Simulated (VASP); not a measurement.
# SrO (P6_3/mmc) in VASP: settings compared, part 2 of 2

VASP 6.6.1.

## Step 5: Relaxation of cell and atoms, LDA

This run uses another cell than the first one, of 20.66 Å³/atom.

Contents of INCAR:

```
SYSTEM = SrO
PREC = Accurate
ENCUT = 600
EDIFF = 1E-6
ISMEAR = -1
SIGMA = 0.02
LREAL = .FALSE.
LASPH = .TRUE.
NELM = 80
ALGO = Normal
ISIF = 3
LWAVE = .FALSE.
LCHARG = .FALSE.
GGA = CA
IBRION = 2
NSW = 80
EDIFFG = -0.005
```

Contents of KPOINTS:

```
Automatic mesh
0
G
  6 6 4
  0 0 0
```

Contents of POSCAR:

```
SrO
1.0
    4.2901822641      0.0000000000      0.0000000000
   -2.1450911321      3.7154068276      0.0000000000
    0.0000000000      0.0000000000      5.1846476666
Sr O
2 2
Direct
    0.3333333333      0.6666666667      0.2500000000
    0.6666666667      0.3333333333      0.7500000000
    0.6666666667      0.3333333333      0.2500000000
    0.3333333333      0.6666666667      0.7500000000
```

Potentials or basis: VASP PAW LDA potentials, release 64 (Sr_sv, O).

Run with:

```console
cat potpaw_LDA.64/Sr_sv/POTCAR potpaw_LDA.64/O/POTCAR > POTCAR
mpirun -np 1 vasp_std > vasp.out
```

It took 89 s on 1 thread of Intel Xeon 6975P-C (Granite Rapids), shared host; peak memory 0.22 GiB.

Results (log left out):

```yaml
Free_energy: -26.4089 eV
Relaxed_volume: 19.32 Å³/atom
Relaxed_cell: a = 4.199 Å, b = 4.199 Å, c = 5.061 Å, α = 90.00°, β = 90.00°, γ = 120.00°
Space_group_after_relaxing_to_0.1_Å: P6_3/mmc (No. 194)
Energy_gained_by_relaxing: 21.6 meV/atom
Ionic_steps: 9
Pressure_after_relaxing: 0.0 GPa
Band_gap_on_the_k_mesh: 2.61 eV
```

Step by step:
| step | energy change (eV) | largest force (eV/Å) | pressure (GPa) | volume (Å³) |
| --- | --- | --- | --- | --- |
| 1 | 0.0000 | 0.0000 | -4.84 | 82.64 |
| 2 | -0.0733 | 0.0000 | 2.22 | 75.39 |
| 3 | -0.0863 | 0.0000 | 0.00 | 77.30 |
| 4 | -0.0863 | 0.0000 | -0.11 | 77.40 |
| 5 | -0.0863 | 0.0000 | -0.12 | 77.39 |
| 6 | -0.0863 | 0.0000 | -0.11 | 77.39 |
| 7 | -0.0863 | 0.0000 | -0.08 | 77.35 |
| 8 | -0.0863 | 0.0000 | 0.04 | 77.25 |
| 9 | -0.0863 | 0.0000 | 0.02 | 77.28 |

Final structure:
```
CELL_PARAMETERS angstrom
4.19912 0.00000 0.00000
-2.09956 3.63654 0.00000
0.00000 0.00000 5.06084
ATOMIC_POSITIONS crystal
Sr 0.33333 0.66667 0.25000
Sr 0.66667 0.33333 0.75000
O 0.66667 0.33333 0.25000
O 0.33333 0.66667 0.75000
```

Levels at points of the mesh, in eV from the valence-band top:
| k point | band 12 | band 13 | band 14 | band 15 | band 16 | band 17 | band 18 | band 19 | band 20 |
| --- | --- | --- | --- | --- | --- | --- | --- | --- | --- |
| (0.00, 0.00, 0.00) | -1.17 | -0.94 | -0.94 | -0.23 | 0.00 | 2.61 | 6.11 | 6.11 | 7.32 |
| (0.50, 0.00, 0.00) | -0.92 | -0.34 | -0.33 | -0.31 | -0.29 | 4.22 | 4.74 | 4.97 | 7.39 |
| (0.00, 0.00, 0.50) | -1.35 | -1.20 | -1.20 | -1.20 | -1.20 | 4.33 | 4.33 | 8.02 | 8.02 |
| (0.50, 0.00, 0.50) | -1.76 | -0.99 | -0.99 | -0.44 | -0.44 | 4.89 | 4.89 | 7.49 | 7.49 |

## Step 6: Single point, PBE

Contents of INCAR:

```
SYSTEM = SrO
PREC = Accurate
ENCUT = 520
EDIFF = 1E-6
ISMEAR = -1
SIGMA = 0.02
LREAL = .FALSE.
LASPH = .TRUE.
NELM = 100
ALGO = Normal
ISIF = 2
LWAVE = .FALSE.
LCHARG = .FALSE.
GGA = PE
NBANDS = 24
```

Contents of KPOINTS:

```
regular mesh
0
G
  12 12 6
  0 0 0
```

Contents of POSCAR:

```
SrO
1.0
    4.2700252752      0.0000000000      0.0000000000
   -2.1350126376      3.6979503631      0.0000000000
    0.0000000000      0.0000000000      5.1444569814
Sr O
2 2
Direct
    0.3333333333      0.6666666667      0.2500000000
    0.6666666667      0.3333333333      0.7500000000
    0.6666666667      0.3333333333      0.2500000000
    0.3333333333      0.6666666667      0.7500000000
```

Potentials or basis: VASP PAW PBE potentials, release 64 (Sr_sv, O).

Run with:

```console
cat potpaw_PBE.64/Sr_sv/POTCAR potpaw_PBE.64/O/POTCAR > POTCAR
mpirun -np 1 vasp_std > vasp.out
```

OUTCAR:

```text
SYSTEM = SrO
   PREC = Accurate
   ENCUT = 520
   EDIFF = 1E-6
   ISMEAR = -1
   LREAL = .FALSE.
   LASPH = .TRUE.
   NELM = 100
   ISIF = 2
   GGA = PE

 ion  position               nearest neighbor table
   1  0.333  0.667  0.250-   3 2.47   3 2.47   3 2.47   4 2.57   4 2.57   2 3.56   2 3.56   2 3.56
                             2 3.56   2 3.56   2 3.56
   2  0.667  0.333  0.750-   4 2.47   4 2.47   4 2.47   3 2.57   3 2.57   1 3.56   1 3.56   1 3.56
                             1 3.56   1 3.56   1 3.56
   3  0.667  0.333  0.250-   1 2.47   1 2.47   1 2.47   2 2.57   2 2.57
   4  0.333  0.667  0.750-   2 2.47   2 2.47   2 2.47   1 2.57   1 2.57

  LATTYP: Found a hexagonal cell.
 ALAT       =     4.2700252752
 C/A-ratio  =     1.2047837307

  Lattice vectors:

 A1 = (   4.2700252752,   0.0000000000,   0.0000000000)
 A2 = (  -2.1350126376,   3.6979503631,   0.0000000000)
 A3 = (   0.0000000000,   0.0000000000,   5.1444569814)

Analysis of symmetry for initial positions (statically):
=====================================================================
 Subroutine PRICEL returns:
 Original cell was already a primitive cell.

 Routine SETGRP: Setting up the symmetry group for a
 hexagonal supercell.

 Subroutine GETGRP returns: Found 24 space group operations
 (whereof 12 operations were pure point group operations)
 out of a pool of 24 trial point group operations.

The static configuration has the point symmetry D_3d.
 The point group associated with its full space group is D_6h.

Analysis of symmetry for dynamics (positions and initial velocities):
=====================================================================
 Subroutine PRICEL returns:
 Original cell was already a primitive cell.

 Routine SETGRP: Setting up the symmetry group for a
 hexagonal supercell.

 Subroutine GETGRP returns: Found 24 space group operations
[... 125 lines left out ...]
   IALGO  =     38    algorithm
   IMIX   =      4    mixing-type and parameters
     AMIX     =   0.40;   BMIX     =  1.00
     AMIX_MAG =   1.60;   BMIX_MAG =  1.00
  volume/ion in A,a.u.               =      20.31       137.05
  Fermi-wavevector in a.u.,A,eV,Ry     =   1.200092  2.267845 19.595387  1.440220
  Thomas-Fermi vector in A             =   2.335937
   LORBIT       =      0    0 simple, 1 ext, 2 COOP (PROOUT), +10 PAW based schemes
   GGA     = PE    functional components
   LHFCALC =     F    Hartree Fock is set to
   AEXX    =    0.0000 exact exchange contribution
   IVDW    =     0    specifies the selected vdW correction
   LEPSILON=     F    determine dielectric tensor
   LRPA    =     F    only Hartree local field effects (RPA)
 non-spin polarized calculation
  energy-cutoff  :      520.00
  volume of cell :       81.23
 maximum number of plane-waves:      2208
 NGX is ok and might be reduce to    32

 number of electron      32.0000008 magnetization

 Free energy of the ion-electron system (eV)
  ---------------------------------------------------
  ext. energy  EPLUGINS =         0.00000000
  ---------------------------------------------------
  free energy    TOTEN  =       -23.89492940 eV

  energy without entropy =      -23.89492940  energy(sigma->0) =      -23.89492940

 E-fermi :   1.1758     XC(G=0):  -8.9595

 val. band max:        0.7837575331   @ k =   0.0000   0.0000   0.0000
 cond. band min:       3.4228261845   @ k =   0.0000   0.0000   0.0000
 fundamental gap:      2.6390686514
 Fermi energy:         1.1757778673

 k-point     1 :       0.0000    0.0000    0.0000
  band No.  band energies     occupation
      1     -31.6214      2.00000
      2     -31.4529      2.00000
      3     -14.2567      2.00000
      4     -14.2547      2.00000
      5     -14.1596      2.00000
      6     -13.7618      2.00000
[... 637 lines left out ...]
     23       9.5522      0.00000
     24       9.6814      0.00000

 [... further k-points ...]

------------------------ aborting loop because EDIFF is reached ----------------------------------------

  FORCE on cell =-STRESS in cart. coord.  units (eV):
  Direction    XX          YY          ZZ          XY          YZ          ZX
  --------------------------------------------------------------------------------------
  -------------------------------------------------------------------------------------
  Total        0.7939574      0.7939574      1.0216848      0.0000000      0.0000000     -0.0000000
  in kB       15.6594586     15.6594586     20.1509934      0.0000000      0.0000000     -0.0000000
  external PRESSURE =      17.1566369 kB  Pullay stress =       0.0000000 kB

 VOLUME and BASIS-vectors are now :
 -----------------------------------------------------------------------------
  energy-cutoff  :      520.00
  volume of cell :       81.23
      direct lattice vectors                 reciprocal lattice vectors
     4.270025275  0.000000000  0.000000000     0.234190651  0.135210036  0.000000000
    -2.135012638  3.697950363  0.000000000     0.000000000  0.270420071  0.000000000
     0.000000000  0.000000000  5.144456981     0.000000000  0.000000000  0.194383976

 POSITION                                       TOTAL-FORCE (eV/Angst)
 -----------------------------------------------------------------------------------
     -0.00000      2.46530      1.28611         0.000000      0.000000      0.000000
      2.13501      1.23265      3.85834        -0.000000     -0.000000      0.000000
      2.13501      1.23265      1.28611        -0.000000      0.000000      0.000000
     -0.00000      2.46530      3.85834         0.000000     -0.000000     -0.000000
 -----------------------------------------------------------------------------------
    total drift:                               -0.000000      0.000000     -0.000000

  FREE ENERGIE OF THE ION-ELECTRON SYSTEM (eV)
  ---------------------------------------------------
  free  energy   TOTEN  =       -23.8949293986 eV

  energy  without entropy=      -23.8949293986  energy(sigma->0) =      -23.89492940
```

OSZICAR:

```text
N       E                     dE             d eps       ncg     rms          rms(c)
DAV:   1     0.196706773602E+03    0.19671E+03   -0.16315E+04  3648   0.125E+03
DAV:   2    -0.161594502776E+02   -0.21287E+03   -0.19846E+03  5096   0.287E+02
DAV:   3    -0.292827164491E+02   -0.13123E+02   -0.13033E+02  5632   0.665E+01
DAV:   4    -0.296808484922E+02   -0.39813E+00   -0.39785E+00  5072   0.929E+00
DAV:   5    -0.296857552524E+02   -0.49068E-02   -0.49066E-02  5200   0.100E+00    0.239E+01
DAV:   6    -0.241917484981E+02    0.54940E+01   -0.25856E+01  4208   0.265E+01    0.287E+01
DAV:   7    -0.239993422873E+02    0.19241E+00   -0.19414E+00  4816   0.797E+00    0.170E+01
DAV:   8    -0.238888595874E+02    0.11048E+00   -0.53121E-01  4368   0.501E+00    0.250E+00
DAV:   9    -0.238872304234E+02    0.16292E-02   -0.53582E-02  5064   0.145E+00    0.505E-01
DAV:  10    -0.238940838047E+02   -0.68534E-02   -0.68241E-03  3840   0.494E-01    0.206E-01
DAV:  11    -0.238946043324E+02   -0.52053E-03   -0.20172E-03  4896   0.237E-01    0.120E-01
DAV:  12    -0.238949286466E+02   -0.32431E-03   -0.53883E-04  3808   0.122E-01    0.300E-02
DAV:  13    -0.238949291491E+02   -0.50249E-06   -0.24078E-05  5040   0.280E-02    0.160E-02
DAV:  14    -0.238949293986E+02   -0.24949E-06   -0.81207E-06  3936   0.168E-02
   1 F= -.23894929E+02 E0= -.23894929E+02  d E =-.119361E-10
```

Wall time 44 s (1 thread of Intel Xeon 6975P-C (Granite Rapids), shared host); peak memory 0.27 GiB.

What came out:

- Free energy: -23.8949 eV
- Pressure: 1.7 GPa
- Band gap on the k mesh: 2.64 eV

Stress tensor (GPa, compression positive):
```
1.57 0.00 0.00
0.00 1.57 0.00
0.00 0.00 2.02
```

Levels at points of the mesh, in eV from the valence-band top:
```tsv
k point	band 13	band 14	band 15	band 16	band 17	band 18	band 19	band 20
(0.00, 0.00, 0.00)	-0.90	-0.90	-0.33	0.00	2.64	6.12	6.12	7.13
(0.50, 0.00, 0.00)	-0.37	-0.36	-0.34	-0.27	4.29	4.83	5.06	7.16
(0.00, 0.00, 0.50)	-1.10	-1.10	-1.10	-1.10	4.34	4.34	7.86	7.86
(0.50, 0.00, 0.50)	-0.91	-0.91	-0.44	-0.44	4.93	4.93	7.39	7.39
```

## Step 7: The runs side by side

```tsv
task	level	potentials or basis	cell	k mesh	cutoff (eV)	gap on the mesh (eV)	pressure (GPa)	relaxed volume (Å³/atom)
single point	r2SCAN	VASP PAW PBE potentials, release 64 (Sr_sv, O)	a = 4.270, b = 4.270, c = 5.144 Å, angles 90.0, 90.0, 120.0°, 4 atoms	6 × 6 × 4	520	3.02	0.5	-
relaxation of cell and atoms	PBE	VASP PAW PBE potentials, release 64 (Sr_sv, O)	relaxed from a = 4.129, b = 4.129, c = 5.161 Å, angles 90.0, 90.0, 120.0°, 4 atoms	6 × 6 × 4	600	2.57	0.0	20.79
relaxation of cell and atoms	PBEsol	VASP PAW PBE potentials, release 64 (Sr_sv, O)	relaxed from a = 4.290, b = 4.290, c = 5.185 Å, angles 90.0, 90.0, 120.0°, 4 atoms	6 × 6 × 4	600	2.57	0.0	19.97
relaxation of cell and atoms	LDA	VASP PAW LDA potentials, release 64 (Sr_sv, O)	relaxed from a = 4.290, b = 4.290, c = 5.185 Å, angles 90.0, 90.0, 120.0°, 4 atoms	6 × 6 × 4	600	2.61	0.0	19.32
single point	PBE	VASP PAW PBE potentials, release 64 (Sr_sv, O)	a = 4.270, b = 4.270, c = 5.144 Å, angles 90.0, 90.0, 120.0°, 4 atoms	12 × 12 × 6	520	2.64	1.7	-
```

Alike in all rows: no spin polarisation; smearing fermi-dirac 0.02 eV.

Caveats: the PAW data sets were made with another functional, which shifts forces and pressure a little (at least some runs).

Absolute energies hang on the potentials; compare differences alone.
